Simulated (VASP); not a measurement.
A run of VASP 6.6.1 is set up as follows.

POSCAR

```
MgTa2As2
1.0
    3.9793270000      0.0000000000      0.0000000000
   -1.9896630000      3.4462010000      0.0000000000
    0.0000000000      0.0000000000      6.8545290000
Ta As Mg
2 2 1
Direct
    0.3333300000      0.6666700000      0.3773000000
    0.6666700000      0.3333300000      0.6227000000
    0.3333300000      0.6666700000      0.7346000000
    0.6666700000      0.3333300000      0.2654000000
    0.0000000000      0.0000000000      0.0000000000
```

INCAR.step1

```
ALGO = Normal
EDIFF = 1E-5
ENCUT = 520
GGA = PE
GGA_COMPAT = F
ISIF = 2
ISMEAR = -1
KPAR = 2
LASPH = T
LCHARG = F
LMAXMIX = 4
LORBIT = 11
LORBMOM = T
LREAL = F
LSORBIT = T
LWAVE = T
MAGMOM = 0 0 0 0 0 0 0 0 0 0 0 0 0 0 0
NBANDS = 49
NELM = 150
PREC = Accurate
SIGMA = 0.1
```

The input INCAR.step2:

```
ALGO = Normal
EDIFF = 1E-6
ENCUT = 520
GGA = PE
GGA_COMPAT = F
HFSCREEN = 0.2079
ISIF = 2
ISMEAR = -1
ISTART = 1
KPAR = 2
LASPH = T
LCHARG = F
LHFCALC = T
LMAXMIX = 4
LORBIT = 11
LORBMOM = T
LREAL = F
LSORBIT = T
LWAVE = F
MAGMOM = 0 0 0 0 0 0 0 0 0 0 0 0 0 0 0
NBANDS = 49
NELM = 150
PREC = Accurate
PRECFOCK = Fast
SIGMA = 0.1
```

File KPOINTS:

```
k-points
0
Gamma
  3 3 2
```

Potentials or basis: VASP PAW PBE potentials, release 64 (Ta_pv, As, Mg).

Command:

```bash
$ cat potpaw_PBE.64/Ta_pv/POTCAR potpaw_PBE.64/As/POTCAR potpaw_PBE.64/Mg/POTCAR > POTCAR
$ cp INCAR.step1 INCAR
$ mpirun -np 2 vasp_ncl > vasp.out
$ cp INCAR.step2 INCAR
$ mpirun -np 2 vasp_ncl > vasp.out
```

Problem. What does it give for the net moment?

Solution. 0.00 μB per cell.

Problem. What does it give for the pressure?

Solution. 17.5 GPa.

Problem. Estimate the largest force.

Solution. 4.014 eV/Å.

Stress tensor (GPa, compression positive):
```
15.85 -0.01  0.00
-0.01 15.84  0.00
 0.00  0.00 20.87
```

Caveat: the k points lie up to 0.61 Å⁻¹ apart; the PAW data sets were made with another functional, which shifts forces and pressure a little.

Timing: the HSE06 single point with spin-orbit coupling behind this (5 atoms in its input) took 11 min of wall time on 2 MPI ranks of Intel Xeon Platinum 8488C (Sapphire Rapids). The host was shared with other jobs, which can slow a run.
